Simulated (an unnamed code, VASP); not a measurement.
# Yb3BP3: VASP beside the unnamed code

File INCAR:

```
ALGO = Normal ; EDIFF = 1E-7
ENCUT = 520 ; GGA = PE
ISIF = 2 ; ISMEAR = 0
LASPH = T ; LCHARG = F
LREAL = F ; LWAVE = F
NBANDS = 54 ; NELM = 80
PREC = Accurate ; SIGMA = 0.1
```

KPOINTS

```
k-points
0
Gamma
  8 8 8
```

POSCAR

```
Yb3BP3
1.0
    5.4986725373      0.0000000000      0.0000000000
    0.0000000000      5.4986725373      0.0000000000
    0.0000000000      0.0000000000      5.4986725373
Yb B P
3 1 3
Direct
    0.5000000000      0.5000000000      0.0000000000
    0.0000000000      0.5000000000      0.5000000000
    0.5000000000      0.0000000000      0.5000000000
    0.5000000000      0.5000000000      0.5000000000
    0.5000000000      0.0000000000      0.0000000000
    0.0000000000      0.5000000000      0.0000000000
    0.0000000000      0.0000000000      0.5000000000
```

Input for the unnamed code:

```yaml
crystal:
  lattice:
    - [5.4986725373, 0.0, 0.0]
    - [0.0, 5.4986725373, 0.0]
    - [0.0, 0.0, 5.4986725373]
  atoms:
    - { symbol: Yb, position: [0.5, 0.5, 0.0] }
    - { symbol: Yb, position: [0.0, 0.5, 0.5] }
    - { symbol: Yb, position: [0.5, 0.0, 0.5] }
    - { symbol: B, position: [0.5, 0.5, 0.5] }
    - { symbol: P, position: [0.5, 0.0, 0.0] }
    - { symbol: P, position: [0.0, 0.5, 0.0] }
    - { symbol: P, position: [0.0, 0.0, 0.5] }
basis:
  ecutwfc: 420
kpoints:
  mp_grid: { grid: [8, 8, 8] }
hamiltonian:
  xc: pbe
scf:
  occupations: { method: gaussian, width: 0.1 }
output:
  forces: true
  stress: true
  eigenvalues: true
```

Alike in both runs: task single point; functional PBE; k mesh 8 × 8 × 8; occupations gaussian, width 0.1 eV; no spin polarisation.

|  | VASP | unnamed code |
| --- | --- | --- |
| version | VASP 6.6.1 | unnamed code |
| potentials or method | VASP PAW PBE potentials, release 64 (Yb, B, P) | scalar-relativistic, plane waves, PAW |
| plane-wave cutoff (eV) | 520 | 420 |
| valence electrons in the cell | 90 | 90 |

```csv
,VASP,unnamed code,unnamed code less VASP
gap on the k mesh at the Fermi level (eV),none,none,-
pressure (GPa),-1.6,-1.6,+0.07
```

A gap of «none» marks a metal or a gap that the smearing closes.

Spin-orbit coupling is off throughout.

How long it took:

- unnamed code: 28 s of wall time on 1 thread of an Arm Neoverse V2, started by `dft run input.yaml --threads 1 --pin off --max-ram 2048MiB --backend cpu --events-out ev --progress --plain --runs-dir out`.

Each time is that of a single run on a shared host, so it is rough. A run may also have computed things that aren't shown. The unnamed code was a development build. These times show the scale of the cost.
